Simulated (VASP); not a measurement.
A run of VASP 6.6.1 is set up as follows.

Contents of INCAR:

```
ALGO = Normal
EDIFF = 1E-6
ENCUT = 500
GGA = PE
GGA_COMPAT = F
ISIF = 2
ISMEAR = -1
LASPH = T
LCHARG = T
LNONCOLLINEAR = T
LORBIT = 11
LORBMOM = T
LREAL = F
LSORBIT = T
LVHAR = T
LWAVE = F
MAGMOM = 0 0 0 0 0 0
NBANDS = 30
NELM = 200
PREC = Accurate
SIGMA = 0.02
```

KPOINTS

```
k-points
0
Gamma
  6 6 6
```

Contents of POSCAR:

```
InAs
1.0
    0.0000000000      2.8414336054      2.8414336054
    2.8414336054      0.0000000000      2.8414336054
    2.8414336054      2.8414336054      0.0000000000
In As
1 1
Direct
    0.0000000000      0.0000000000      0.0000000000
    0.5000000000      0.5000000000      0.5000000000
```

Potentials or basis: VASP PAW PBE potentials, release 64 (In_d, As).

Launch:

```sh
$ cat potpaw_PBE.64/In_d/POTCAR potpaw_PBE.64/As/POTCAR > POTCAR
$ mpirun -np 1 vasp_ncl > vasp.out
```

Problem. Estimate the net moment.

Solution. 0.00 μB per cell.

Problem. What does it give for the pressure?

Solution. 2.5 GPa.

Moments on the atoms (μB; x, y, z):
```
In  0.00 0.00 0.00
As  0.00 0.00 0.00
```

Caveat: the structure was generated, so it needn't be the stable form of InAs.

The PBE single point with spin-orbit coupling behind this (2 atoms in its input) took 59 s of wall time on one MPI rank of Intel Xeon Platinum 8259CL (Skylake/Cascade Lake). The host was shared with other jobs.
